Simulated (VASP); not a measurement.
# MgSe (sol) (F-43m) in VASP: notebook, part 2 of 2

VASP 6.6.1. Earlier steps stand in the parts before.

### Step 3. Single point, PBEsol

Contents of INCAR:

```
ALGO = Normal ; EDIFF = 1E-6
ENCUT = 600 ; GGA = PS
GGA_COMPAT = F ; ISIF = 2
ISMEAR = 0 ; LASPH = T
LCHARG = F ; LREAL = F
LWAVE = F ; NBANDS = 11
NELM = 120 ; PREC = Accurate
SIGMA = 0.01
```

Contents of KPOINTS:

```
k-points
0
Gamma
  6 6 6
```

Contents of POSCAR:

```
MgSe
1.0
    0.0000000000      2.9388459886      2.9388459886
    2.9388459886      0.0000000000      2.9388459886
    2.9388459886      2.9388459886      0.0000000000
Mg Se
1 1
Direct
    0.0000000000      0.0000000000      0.0000000000
    0.2500000000      0.2500000000      0.2500000000
```

Potentials or basis: VASP PAW PBE potentials, release 64 (Mg, Se).

Command:

```console
> cat potpaw_PBE.64/Mg/POTCAR potpaw_PBE.64/Se/POTCAR > POTCAR
> mpirun -np 1 vasp_std > vasp.out
```

OUTCAR:

```text
EDIFF = 1E-6
   ENCUT = 600
   GGA = PS
   ISIF = 2
   ISMEAR = 0
   LASPH = T
   LREAL = F
   NELM = 120
   PREC = Accurate

 ion  position               nearest neighbor table
   1  0.000  0.000  0.000-   2 2.55   2 2.55   2 2.55   2 2.55
   2  0.250  0.250  0.250-   1 2.55   1 2.55   1 2.55   1 2.55

  LATTYP: Found a face centered cubic cell.
 ALAT       =     5.8776919772

  Lattice vectors:

 A1 = (   0.0000000000,   2.9388459886,   2.9388459886)
 A2 = (   2.9388459886,   0.0000000000,   2.9388459886)
 A3 = (   2.9388459886,   2.9388459886,   0.0000000000)

Analysis of symmetry for initial positions (statically):
=====================================================================
 Subroutine PRICEL returns:
 Original cell was already a primitive cell.

 Routine SETGRP: Setting up the symmetry group for a
 face centered cubic supercell.

 Subroutine GETGRP returns: Found 24 space group operations
 (whereof 24 operations were pure point group operations)
 out of a pool of 48 trial point group operations.

The static configuration has the point symmetry T_d .

Analysis of symmetry for dynamics (positions and initial velocities):
=====================================================================
 Subroutine PRICEL returns:
 Original cell was already a primitive cell.

 Routine SETGRP: Setting up the symmetry group for a
 face centered cubic supercell.

 Subroutine GETGRP returns: Found 24 space group operations
 (whereof 24 operations were pure point group operations)
 out of a pool of 48 trial point group operations.

The dynamic configuration has the point symmetry T_d .

 Subroutine INISYM returns: Found 24 space group operations
 (whereof 24 operations are pure point group operations),
 and found     1 'primitive' translations

----------------------------------------------------------------------------------------

                                     Primitive cell

  volume of cell :      50.7645

  direct lattice vectors                    reciprocal lattice vectors
     0.000000000  2.938845989  2.938845989    -0.170134809  0.170134809  0.170134809
     2.938845989  0.000000000  2.938845989     0.170134809 -0.170134809  0.170134809
     2.938845989  2.938845989  0.000000000     0.170134809  0.170134809 -0.170134809

  length of vectors
     4.156155855  4.156155855  4.156155855     0.294682133  0.294682133  0.294682133

  position of ions in fractional coordinates (direct lattice)
     0.000000000  0.000000000  0.000000000
     0.250000000  0.250000000  0.250000000

  ion indices of the primitive-cell ions
   primitive index   ion index
                 1           1
                 2           2

----------------------------------------------------------------------------------------

 KPOINTS: k-points

Automatic generation of k-mesh.
 Grid dimensions read from file:
 generate k-points for:    6    6    6

 Generating k-lattice:

  Cartesian coordinates                     Fractional coordinates (reciprocal lattice)
    -0.028355801  0.028355801  0.028355801     0.166666667  0.000000000  0.000000000
     0.028355801 -0.028355801  0.028355801     0.000000000  0.166666667  0.000000000
     0.028355801  0.028355801 -0.028355801     0.000000000  0.000000000  0.166666667

  Length of vectors
     0.049113689  0.049113689  0.049113689

  Shift w.r.t. Gamma in fractional coordinates (k-lattice)
     0.000000000  0.000000000  0.000000000

 Subroutine IBZKPT returns following result:
 ===========================================

 Found     16 irreducible k-points:

 Following reciprocal coordinates:
            Coordinates               Weight
  0.000000  0.000000  0.000000      1.000000
  0.166667  0.000000  0.000000      8.000000
  0.333333  0.000000  0.000000      8.000000
  0.500000  0.000000  0.000000      4.000000
  0.166667  0.166667  0.000000      6.000000
  0.333333  0.166667  0.000000     24.000000
[... 8 lines left out ...]
 -0.333333  0.333333  0.166667     24.000000
 -0.333333  0.500000  0.166667     12.000000
   k-points           NKPTS =     16   k-points in BZ     NKDIM =     16   number of bands    NBANDS=     11
   number of dos      NEDOS =    301   number of ions     NIONS =      2
   total plane-waves  NPLWV =  46656
   dimension x,y,z NGX =    36 NGY =   36 NGZ =   36
   dimension x,y,z NGXF=    72 NGYF=   72 NGZF=   72
   ions per type =               1   1
   NGX,Y,Z   is equivalent  to a cutoff of  14.40, 14.40, 14.40 a.u.
   NGXF,Y,Z  is equivalent  to a cutoff of  28.80, 28.80, 28.80 a.u.
 SYSTEM =  unknown system
   PREC   = accura    normal or accurate (medium, high low for compatibility)
   ISTART =      0    job   : 0-new  1-cont  2-samecut
   ICHARG =      2    charge: 1-file 2-atom 10-const
   ISPIN  =      1    spin polarized calculation?
   LNONCOLLINEAR =      F non collinear calculations
   LSORBIT =      F    spin-orbit coupling
   LASPH  =      T    aspherical Exc in radial PAW
   ENCUT  =  600.0 eV  44.10 Ry    6.64 a.u.   8.30  8.30  8.30*2*pi/ulx,y,z
   NELM   =    120;   NELMIN=  2; NELMDL= -5     # of ELM steps
   EDIFF  = 0.1E-05   stopping-criterion for ELM
   LREAL  =      F    real-space projection
   EDIFFG = 0.1E-04   stopping-criterion for IOM
   NSW    =      0    number of steps for IOM
   IBRION =     -1    ionic relax: 0-MD 1-quasi-New 2-CG
   NFREE  =      0    steps in history (QN), initial steepest desc. (CG)
   ISIF   =      2    stress and relaxation
   ISYM   =      2    0-nonsym 1-usesym 2-fastsym
   POTIM  = 0.5000    time-step for ionic-motion
   TEBEG  =    0.0;   TEEND  =   0.0 temperature during run
   PSTRESS=    0.0 pullay stress
   NELECT =       8.0000    total number of electrons
   NUPDOWN=      -1.0000    fix difference up-down
   EMIN   =  10.00;   EMAX   =-10.00  energy-range for DOS
   EFERMI =   0.00;   METHOD = LEGACY
   ISMEAR =     0;   SIGMA  =   0.01  broadening in eV -4-tet -1-fermi 0-gaus
   EFERMI_NEDOS =   21; number of points for ismear=-14 and -15
   IALGO  =     38    algorithm
   IMIX   =      4    mixing-type and parameters
     AMIX     =   0.40;   BMIX     =  1.00
     AMIX_MAG =   1.60;   BMIX_MAG =  1.00
  volume/ion in A,a.u.               =      25.38       171.29
  Fermi-wavevector in a.u.,A,eV,Ry     =   0.884270  1.671027 10.638839  0.781933
  Thomas-Fermi vector in A             =   2.005147
   LORBIT       =      0    0 simple, 1 ext, 2 COOP (PROOUT), +10 PAW based schemes
   GGA     = PS    functional components
   LHFCALC =     F    Hartree Fock is set to
   AEXX    =    0.0000 exact exchange contribution
   IVDW    =     0    specifies the selected vdW correction
   LEPSILON=     F    determine dielectric tensor
   LRPA    =     F    only Hartree local field effects (RPA)
 non-spin polarized calculation
 Gauss-broadening in eV      SIGMA  =   0.01
  energy-cutoff  :      600.00
  volume of cell :       50.76
 maximum number of plane-waves:      1711
 NGX is ok and might be reduce to    36
   NGX = 17   NGY = 17   NGZ = 17

 number of electron       8.0000000 magnetization

 Free energy of the ion-electron system (eV)
  ---------------------------------------------------
  ext. energy  EPLUGINS =         0.00000000
  ---------------------------------------------------
  free energy    TOTEN  =        -7.99759905 eV

  energy without entropy =       -7.99759905  energy(sigma->0) =       -7.99759905

 E-fermi :   0.8962     XC(G=0):  -8.4873

 val. band max:        0.7904047531   @ k =   0.0000   0.0000   0.0000
 cond. band min:       3.4410442409   @ k =   0.0000   0.0000   0.0000
 fundamental gap:      2.6506394878
 Fermi energy:         0.8962123547

 k-point     1 :       0.0000    0.0000    0.0000
  band No.  band energies     occupation
      1     -10.9485      2.00000
      2       0.7904      2.00000
      3       0.7904      2.00000
      4       0.7904      2.00000
      5       3.4410      0.00000
      6       7.9343      0.00000
      7       7.9343      0.00000
      8       7.9343      0.00000
      9      11.1234      0.00000
     10      11.1234      0.00000
     11      12.5632      0.00000
[... 197 lines left out ...]
 k-point    16 :      -0.3333    0.5000    0.1667
  band No.  band energies     occupation
      1     -10.1343      2.00000
      2      -1.9751      2.00000
      3      -0.9403      2.00000
      4      -0.6296      2.00000
      5       5.2335      0.00000
      6       6.9476      0.00000
      7       9.3033      0.00000
      8       9.7561      0.00000
      9      12.4018      0.00000
     10      13.8449      0.00000
     11      14.5095      0.00000

------------------------ aborting loop because EDIFF is reached ----------------------------------------

  FORCE on cell =-STRESS in cart. coord.  units (eV):
  Direction    XX          YY          ZZ          XY          YZ          ZX
  --------------------------------------------------------------------------------------
  -------------------------------------------------------------------------------------
  Total        0.4892505      0.4892505      0.4892505      0.0000000     -0.0000000     -0.0000000
  in kB       15.4412112     15.4412112     15.4412112      0.0000000     -0.0000000     -0.0000000
  external PRESSURE =      15.4412112 kB  Pullay stress =       0.0000000 kB

 VOLUME and BASIS-vectors are now :
 -----------------------------------------------------------------------------
  energy-cutoff  :      600.00
  volume of cell :       50.76
      direct lattice vectors                 reciprocal lattice vectors
     0.000000000  2.938845989  2.938845989    -0.170134809  0.170134809  0.170134809
     2.938845989  0.000000000  2.938845989     0.170134809 -0.170134809  0.170134809
     2.938845989  2.938845989  0.000000000     0.170134809  0.170134809 -0.170134809

 POSITION                                       TOTAL-FORCE (eV/Angst)
 -----------------------------------------------------------------------------------
      0.00000      0.00000      0.00000        -0.000000     -0.000000     -0.000000
      1.46942      1.46942      1.46942         0.000000      0.000000      0.000000
 -----------------------------------------------------------------------------------
    total drift:                                0.000000      0.000000      0.000000

  FREE ENERGIE OF THE ION-ELECTRON SYSTEM (eV)
  ---------------------------------------------------
  free  energy   TOTEN  =        -7.9975990540 eV

  energy  without entropy=       -7.9975990540  energy(sigma->0) =       -7.99759905
```

Wall time 8.6 s (1 thread of Intel Xeon Platinum 8559C (Emerald Rapids), shared host); peak memory 0.2 GiB.

Results:

```yaml
Free_energy: -7.9976 eV
Pressure: 1.5 GPa
Band_gap_on_the_k_mesh: 2.65 eV, direct
```

Caveat: the PAW data sets were made with another functional, which shifts forces and pressure a little. PBEsol gaps usually lie below the measured ones, often by a third to a half.
